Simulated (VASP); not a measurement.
# Te2Mo (P6_3/mmc) in VASP: a series of runs

The runs below take Te2Mo through single point, relaxation of cell and atoms, with PBEsol.

Program: VASP 6.6.1. These are calculated values, not measurements. Logs are shortened: lines on timing, memory, paths and dates and some standing lists are left out, and cuts for length are marked.

## 1. The cell of the first run

The structure is hexagonal, space group P6_3/mmc (No. 194). The conventional cell has a = 3.459 Å, b = 3.459 Å, c = 13.868 Å, α = 90.00°, β = 90.00°, γ = 120.00°. Within 3.7 Å of Te (site symmetry 3m) lie 3 Mo at 2.70 Å and 7 Te at 3.46 to 3.63 Å. Mo (site symmetry -6m2) has 6 Te at 2.70 Å and 6 Mo at 3.46 Å within 3.6 Å.

## 2. Single point, PBEsol (23.95 Å³/atom)

The input, INCAR:

```
SYSTEM = Te2Mo
ALGO = Normal
EDIFF = 1E-7
ENCUT = 520
GGA = PS
ISIF = 2
ISMEAR = 0
LASPH = .True.
LCHARG = .False.
LREAL = .False.
LWAVE = .False.
NBANDS = 35
NELM = 60
PREC = Accurate
SIGMA = 0.01
```

The input, KPOINTS:

```
k-points
0
Gamma
  6 6 2
  0 0 0
```

The input, POSCAR:

```
Te2Mo
1.0
    3.4588984316      0.0000000000      0.0000000000
   -1.7294492158      2.9954939109      0.0000000000
    0.0000000000      0.0000000000     13.8679108605
Te Mo
4 2
Direct
    0.3333333333      0.6666666667      0.6189796879
    0.6666666667      0.3333333333      0.1189796879
    0.3333333333      0.6666666667      0.8810203121
    0.6666666667      0.3333333333      0.3810203121
    0.3333333333      0.6666666667      0.2500000000
    0.6666666667      0.3333333333      0.7500000000
```

Potentials or basis: VASP PAW PBE potentials, release 64 (Te, Mo_sv).

Launch:

```sh
cat potpaw_PBE.64/Te/POTCAR potpaw_PBE.64/Mo_sv/POTCAR > POTCAR
mpirun -np 1 vasp_std > vasp.out
```

OUTCAR:

```text
SYSTEM = Te2Mo
   EDIFF = 1E-7
   ENCUT = 520
   GGA = PS
   ISIF = 2
   ISMEAR = 0
   LASPH = .True.
   LREAL = .False.
   NELM = 60
   PREC = Accurate

 ion  position               nearest neighbor table
   1  0.333  0.667  0.619-   6 2.70   6 2.70   6 2.70   3 3.63
   2  0.667  0.333  0.119-   5 2.70   5 2.70   5 2.70   4 3.63
   3  0.333  0.667  0.881-   6 2.70   6 2.70   6 2.70   1 3.63
   4  0.667  0.333  0.381-   5 2.70   5 2.70   5 2.70   2 3.63
   5  0.333  0.667  0.250-   2 2.70   4 2.70   2 2.70   4 2.70   2 2.70   4 2.70
   6  0.667  0.333  0.750-   1 2.70   3 2.70   1 2.70   3 2.70   1 2.70   3 2.70

  LATTYP: Found a hexagonal cell.
 ALAT       =     3.4588984316
 C/A-ratio  =     4.0093431868

  Lattice vectors:

 A1 = (   3.4588984316,   0.0000000000,   0.0000000000)
 A2 = (  -1.7294492158,   2.9954939109,   0.0000000000)
 A3 = (   0.0000000000,   0.0000000000,  13.8679108605)

Analysis of symmetry for initial positions (statically):
=====================================================================
 Subroutine PRICEL returns:
 Original cell was already a primitive cell.

 Routine SETGRP: Setting up the symmetry group for a
 hexagonal supercell.

 Subroutine GETGRP returns: Found 24 space group operations
 (whereof 12 operations were pure point group operations)
 out of a pool of 24 trial point group operations.

The static configuration has the point symmetry D_3d.
 The point group associated with its full space group is D_6h.

Analysis of symmetry for dynamics (positions and initial velocities):
=====================================================================
 Subroutine PRICEL returns:
 Original cell was already a primitive cell.

 Routine SETGRP: Setting up the symmetry group for a
 hexagonal supercell.

 Subroutine GETGRP returns: Found 24 space group operations
 (whereof 12 operations were pure point group operations)
 out of a pool of 24 trial point group operations.

The dynamic configuration has the point symmetry D_3d.
 The point group associated with its full space group is D_6h.

 Subroutine INISYM returns: Found 24 space group operations
 (whereof 12 operations are pure point group operations),
 and found     1 'primitive' translations

----------------------------------------------------------------------------------------

                                     Primitive cell

  volume of cell :     143.6869

  direct lattice vectors                    reciprocal lattice vectors
     3.458898432  0.000000000  0.000000000     0.289109385  0.166917382  0.000000000
    -1.729449216  2.995493911  0.000000000     0.000000000  0.333834763  0.000000000
     0.000000000  0.000000000 13.867910861     0.000000000  0.000000000  0.072108915

  length of vectors
     3.458898432  3.458898432 13.867910861     0.333834763  0.333834763  0.072108915

  position of ions in fractional coordinates (direct lattice)
     0.333333333  0.666666667  0.618979688
     0.666666667  0.333333333  0.118979688
     0.333333333  0.666666667  0.881020312
     0.666666667  0.333333333  0.381020312
     0.333333333  0.666666667  0.250000000
     0.666666667  0.333333333  0.750000000

  ion indices of the primitive-cell ions
   primitive index   ion index
                 1           1
                 2           2
                 3           3
                 4           4
                 5           5
                 6           6

----------------------------------------------------------------------------------------

 KPOINTS: k-points

Automatic generation of k-mesh.
 Grid dimensions read from file:
 generate k-points for:    6    6    2

 Generating k-lattice:

  Cartesian coordinates                     Fractional coordinates (reciprocal lattice)
     0.048184898  0.027819564  0.000000000     0.166666667  0.000000000  0.000000000
     0.000000000  0.055639127  0.000000000     0.000000000  0.166666667  0.000000000
     0.000000000  0.000000000  0.036054457     0.000000000  0.000000000  0.500000000

  Length of vectors
     0.055639127  0.055639127  0.036054457

  Shift w.r.t. Gamma in fractional coordinates (k-lattice)
     0.000000000  0.000000000  0.000000000

 Subroutine IBZKPT returns following result:
 ===========================================

 Found     14 irreducible k-points:

 Following reciprocal coordinates:
            Coordinates               Weight
  0.000000  0.000000  0.000000      1.000000
  0.166667  0.000000  0.000000      6.000000
  0.333333  0.000000  0.000000      6.000000
  0.500000  0.000000  0.000000      3.000000
  0.166667  0.166667  0.000000      6.000000
  0.333333  0.166667  0.000000     12.000000
  0.333333  0.333333  0.000000      2.000000
  0.000000  0.000000  0.500000      1.000000
  0.166667  0.000000  0.500000      6.000000
  0.333333  0.000000  0.500000      6.000000
  0.500000  0.000000  0.500000      3.000000
  0.166667  0.166667  0.500000      6.000000
  0.333333  0.166667  0.500000     12.000000
  0.333333  0.333333  0.500000      2.000000
   k-points           NKPTS =     14   k-points in BZ     NKDIM =     14   number of bands    NBANDS=     35
   number of dos      NEDOS =    301   number of ions     NIONS =      6
   total plane-waves  NPLWV =  84672
   dimension x,y,z NGX =    28 NGY =   28 NGZ =  108
   dimension x,y,z NGXF=    56 NGYF=   56 NGZF=  216
   ions per type =               4   2
   NGX,Y,Z   is equivalent  to a cutoff of  13.46, 13.46, 12.95 a.u.
   NGXF,Y,Z  is equivalent  to a cutoff of  26.92, 26.92, 25.89 a.u.
 SYSTEM =  Te2Mo
   PREC   = accura    normal or accurate (medium, high low for compatibility)
   ISTART =      0    job   : 0-new  1-cont  2-samecut
   ICHARG =      2    charge: 1-file 2-atom 10-const
   ISPIN  =      1    spin polarized calculation?
   LNONCOLLINEAR =      F non collinear calculations
   LSORBIT =      F    spin-orbit coupling
   LASPH  =      T    aspherical Exc in radial PAW
   ENCUT  =  520.0 eV  38.22 Ry    6.18 a.u.   6.43  6.43 25.79*2*pi/ulx,y,z
   NELM   =     60;   NELMIN=  2; NELMDL= -5     # of ELM steps
   EDIFF  = 0.1E-06   stopping-criterion for ELM
   LREAL  =      F    real-space projection
   EDIFFG = 0.1E-05   stopping-criterion for IOM
   NSW    =      0    number of steps for IOM
   IBRION =     -1    ionic relax: 0-MD 1-quasi-New 2-CG
   NFREE  =      0    steps in history (QN), initial steepest desc. (CG)
   ISIF   =      2    stress and relaxation
   ISYM   =      2    0-nonsym 1-usesym 2-fastsym
   POTIM  = 0.5000    time-step for ionic-motion
   TEBEG  =    0.0;   TEEND  =   0.0 temperature during run
   PSTRESS=    0.0 pullay stress
   NELECT =      52.0000    total number of electrons
   NUPDOWN=      -1.0000    fix difference up-down
   EMIN   =  10.00;   EMAX   =-10.00  energy-range for DOS
   EFERMI =   0.00;   METHOD = LEGACY
   ISMEAR =     0;   SIGMA  =   0.01  broadening in eV -4-tet -1-fermi 0-gaus
   EFERMI_NEDOS =   21; number of points for ismear=-14 and -15
   IALGO  =     38    algorithm
   IMIX   =      4    mixing-type and parameters
     AMIX     =   0.40;   BMIX     =  1.00
     AMIX_MAG =   1.60;   BMIX_MAG =  1.00
  volume/ion in A,a.u.               =      23.95       161.61
  Fermi-wavevector in a.u.,A,eV,Ry     =   1.166640  2.204630 18.518193  1.361049
  Thomas-Fermi vector in A             =   2.303151
   LORBIT       =      0    0 simple, 1 ext, 2 COOP (PROOUT), +10 PAW based schemes
   GGA     = PS    functional components
   LHFCALC =     F    Hartree Fock is set to
   AEXX    =    0.0000 exact exchange contribution
   IVDW    =     0    specifies the selected vdW correction
   LEPSILON=     F    determine dielectric tensor
   LRPA    =     F    only Hartree local field effects (RPA)
 non-spin polarized calculation
 Gauss-broadening in eV      SIGMA  =   0.01
  energy-cutoff  :      520.00
  volume of cell :      143.69
 maximum number of plane-waves:      3893
 NGX is ok and might be reduce to    28

 number of electron      51.9999996 magnetization

 Free energy of the ion-electron system (eV)
  ---------------------------------------------------
  ext. energy  EPLUGINS =         0.00000000
  ---------------------------------------------------
  free energy    TOTEN  =       -39.37443499 eV

  energy without entropy =      -39.37443499  energy(sigma->0) =      -39.37443499

 E-fermi :   8.5548     XC(G=0): -10.8014

 val. band max:        8.5103223382   @ k =   0.3333   0.3333   0.0000
 cond. band min:       9.3155579120   @ k =   0.1667   0.1667   0.0000
 fundamental gap:      0.8052355737
 Fermi energy:         8.5547893781

 k-point     1 :       0.0000    0.0000    0.0000
  band No.  band energies     occupation
      1     -52.1210      2.00000
      2     -52.1210      2.00000
      3     -26.3563      2.00000
      4     -26.3563      2.00000
      5     -26.1719      2.00000
      6     -26.1719      2.00000
[... 27 lines left out ...]
     34      12.1708      0.00000
     35      14.4919      0.00000

 k-point     2 :       0.1667    0.0000    0.0000
  band No.  band energies     occupation
      1     -52.1179      2.00000
      2     -52.1179      2.00000
      3     -26.3475      2.00000
      4     -26.3474      2.00000
      5     -26.2119      2.00000
      6     -26.2119      2.00000
[... 27 lines left out ...]
     34      12.1620      0.00000
     35      14.9938      0.00000

 k-point     3 :       0.3333    0.0000    0.0000
  band No.  band energies     occupation
      1     -52.1116      2.00000
      2     -52.1116      2.00000
      3     -26.3297      2.00000
      4     -26.3297      2.00000
      5     -26.2908      2.00000
      6     -26.2908      2.00000
[... 27 lines left out ...]
     34      12.4916      0.00000
     35      13.6044      0.00000
[... 343 lines left out ...]
 k-point    13 :       0.3333    0.1667    0.5000
  band No.  band energies     occupation
      1     -52.1084      2.00000
      2     -52.1084      2.00000
      3     -26.3209      2.00000
      4     -26.3209      2.00000
      5     -26.3101      2.00000
      6     -26.3101      2.00000
[... 27 lines left out ...]
     34      12.1528      0.00000
     35      13.6117      0.00000

 k-point    14 :       0.3333    0.3333    0.5000
  band No.  band energies     occupation
      1     -52.1068      2.00000
      2     -52.1068      2.00000
      3     -26.3164      2.00000
      4     -26.3164      2.00000
      5     -26.2915      2.00000
      6     -26.2915      2.00000
[... 27 lines left out ...]
     34      12.2815      0.00000
     35      13.5949      0.00000

------------------------ aborting loop because EDIFF is reached ----------------------------------------

  FORCE on cell =-STRESS in cart. coord.  units (eV):
  Direction    XX          YY          ZZ          XY          YZ          ZX
  --------------------------------------------------------------------------------------
  -------------------------------------------------------------------------------------
  Total        1.7549820      1.7549820      0.7585986      0.0000000      0.0000000     -0.0000000
  in kB       19.5688799     19.5688799      8.4587337      0.0000000      0.0000000     -0.0000000
  external PRESSURE =      15.8654978 kB  Pullay stress =       0.0000000 kB

 VOLUME and BASIS-vectors are now :
 -----------------------------------------------------------------------------
  energy-cutoff  :      520.00
  volume of cell :      143.69
      direct lattice vectors                 reciprocal lattice vectors
     3.458898432  0.000000000  0.000000000     0.289109385  0.166917382  0.000000000
    -1.729449216  2.995493911  0.000000000     0.000000000  0.333834763  0.000000000
     0.000000000  0.000000000 13.867910861     0.000000000  0.000000000  0.072108915

 POSITION                                       TOTAL-FORCE (eV/Angst)
 -----------------------------------------------------------------------------------
     -0.00000      1.99700      8.58396        -0.000000      0.000000     -0.028339
      1.72945      0.99850      1.65000        -0.000000     -0.000000     -0.028339
     -0.00000      1.99700     12.21791         0.000000      0.000000      0.028339
      1.72945      0.99850      5.28396         0.000000     -0.000000      0.028339
     -0.00000      1.99700      3.46698        -0.000000      0.000000      0.000000
      1.72945      0.99850     10.40093         0.000000     -0.000000      0.000000
 -----------------------------------------------------------------------------------
    total drift:                               -0.000000      0.000000     -0.000000

  FREE ENERGIE OF THE ION-ELECTRON SYSTEM (eV)
  ---------------------------------------------------
  free  energy   TOTEN  =       -39.3744349905 eV

  energy  without entropy=      -39.3744349905  energy(sigma->0) =      -39.37443499
```

Run time: 1.8 min. Hardware: 1 thread of Intel Xeon Platinum 8259CL at 2.50GHz (Skylake/Cascade Lake), shared host; peak memory 0.3 GiB.

What came out:

| Quantity | Value |
| --- | --- |
| Free energy | -39.3744 eV |
| Pressure | 1.6 GPa |
| Largest force | 0.028 eV/Å |
| Band gap on the k mesh | 0.81 eV (least direct gap 1.05 eV) |

Forces in eV/Å, atoms in the order of the input:
```
Te   0.000  0.000 -0.028
Te   0.000  0.000 -0.028
Te   0.000  0.000  0.028
Te   0.000  0.000  0.028
Mo   0.000  0.000  0.000
Mo   0.000  0.000  0.000
```

Levels at points of the mesh, in eV from the valence-band top:
| k point | band 24 | band 25 | band 26 | band 27 | band 28 | band 29 |
| --- | --- | --- | --- | --- | --- | --- |
| (0.00, 0.00, 0.00) | -0.89 | -0.31 | -0.01 | 3.14 | 3.14 | 3.30 |
| (0.50, 0.00, 0.00) | -0.99 | -0.44 | -0.10 | 1.46 | 1.52 | 1.54 |
| (0.00, 0.00, 0.50) | -0.91 | -0.09 | -0.09 | 3.18 | 3.18 | 3.18 |
| (0.50, 0.00, 0.50) | -0.99 | -0.27 | -0.27 | 1.48 | 1.48 | 1.77 |

Caveat: the PAW data sets were made with another functional, which shifts forces and pressure a little; spin-orbit coupling is left out, which moves the levels of the heavy elements; this functional lacks dispersion, which binds layers or chains, so the pressure and a relaxed spacing across them are unreliable.

## 3. Single point, PBEsol

This run uses another cell than the first one, of 24.69 Å³/atom.

The input, INCAR:

```
ALGO = Normal
EDIFF = 1E-6
ENCUT = 520
GGA = PS
ISIF = 2
ISMEAR = -1
LASPH = True
LCHARG = False
LREAL = False
LWAVE = False
NBANDS = 35
NELM = 60
PREC = Accurate
SIGMA = 0.05
```

The input, KPOINTS:

```
k-points
0
Gamma
  8 8 2
```

The input, POSCAR:

```
Te2Mo
1.0
    3.4941957515      0.0000000000      0.0000000000
   -1.7470978757      3.0260622866      0.0000000000
    0.0000000000      0.0000000000     14.0094299293
Te Mo
4 2
Direct
    0.3333333333      0.6666666667      0.6211464091
    0.6666666667      0.3333333333      0.1211464091
    0.3333333333      0.6666666667      0.8788535909
    0.6666666667      0.3333333333      0.3788535909
    0.3333333333      0.6666666667      0.2500000000
    0.6666666667      0.3333333333      0.7500000000
```

Potentials or basis: VASP PAW PBE potentials, release 64 (Te, Mo_sv).

Launch:

```sh
cat potpaw_PBE.64/Te/POTCAR potpaw_PBE.64/Mo_sv/POTCAR > POTCAR
mpirun -np 1 vasp_std > vasp.out
```

Run time: 2.1 min. Hardware: 1 thread of Intel Xeon Platinum 8259CL at 2.50GHz (Skylake/Cascade Lake), shared host; peak memory 0.32 GiB.

The run converged. Its results:

```
Free energy            : -39.3945 eV
Pressure               : 0.1 GPa
Largest force          : 0.030 eV/Å
Band gap on the k mesh : 0.81 eV (least direct gap 1.25 eV)
```

Forces on the atoms (eV/Å):
```
Te   0.000  0.000 -0.030
Te   0.000  0.000 -0.030
Te   0.000  0.000  0.030
Te   0.000  0.000  0.030
Mo   0.000  0.000  0.000
Mo   0.000  0.000  0.000
```

Stress tensor (GPa, compression positive):
```
0.09 0.00 0.00
0.00 0.09 0.00
0.00 0.00 0.21
```

Levels at points of the mesh, in eV from the valence-band top:
```
           k point  band 22  band 23  band 24  band 25  band 26  band 27  band 28  band 29  band 30  band 31
(0.00, 0.00, 0.00)    -0.99    -0.96    -0.96    -0.35     0.00     3.04     3.04     3.17     3.17     3.27
(0.50, 0.00, 0.00)    -1.81    -1.00    -0.96    -0.51    -0.22     1.36     1.41     1.51     1.88     2.65
(0.00, 0.00, 0.50)    -0.97    -0.97    -0.97    -0.09    -0.09     3.07     3.07     3.07     3.07     3.42
(0.50, 0.00, 0.50)    -1.92    -0.96    -0.96    -0.37    -0.37     1.38     1.38     1.71     1.71     3.09
```

Caveat: the PAW data sets were made with another functional, which shifts forces and pressure a little; spin-orbit coupling is left out, which moves the levels of the heavy elements; this functional lacks dispersion, which binds layers or chains, so the pressure and a relaxed spacing across them are unreliable.

[end of part 1 of 2]
